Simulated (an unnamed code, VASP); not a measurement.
## NbRu: VASP beside the unnamed code

```
Nb Ru
1.0
     3.12220    0.00000    0.00000
     0.00000    3.12220    0.00000
     0.00000    0.00000    3.12220
Nb Ru
1 1
Direct
  0.00000 0.00000 0.00000
  0.50000 0.50000 0.50000
```

Alike in both runs: functional LDA; k mesh 14 × 14 × 14; occupations fermi-dirac, width 0.15 eV; no spin polarisation.

The unnamed code relaxed the structure, and its values are those at the end. VASP's run is a single point on that final structure, the one shown.

|  | VASP | unnamed code |
| --- | --- | --- |
| version | VASP 6.6.1 | unnamed code |
| potentials or method | VASP PAW LDA potentials, release 64 (Nb_sv, Ru_pv) | scalar-relativistic, plane waves, PAW |
| plane-wave cutoff (eV) | 520 | 420 |
| valence electrons in the cell | 27 | 29 |

The unnamed code gave:

| Property | Result |
| --- | --- |
| gap on the k mesh at the Fermi level (eV) | none |
| pressure (GPa) | 0.0 |

Question: What did VASP give for the same quantities?

Answer: gap on the k mesh at the Fermi level (eV): none; pressure (GPa): 0.2.

LDA's correlation is that of Perdew and Zunger in VASP and of Perdew and Wang (1992) in the unnamed code. A gap of «none» marks a metal or a gap that the smearing closes. VASP's potentials hold 27 valence electrons a cell and the unnamed code's 29, so a difference there can come from the potentials and not from the codes.

Run times:

- unnamed code: 30 s of wall time on 1 thread of an Arm Neoverse N1, started by `dft run input.yaml --threads 1 --pin off --max-ram 2560MiB --backend cpu --events-out ev --progress --plain --runs-dir out`.

Each run was timed once on a shared host, so it is rough. The unnamed code's time covers its whole relaxation, of 4 steps. The unnamed code was a development build. These times show the scale of the cost.
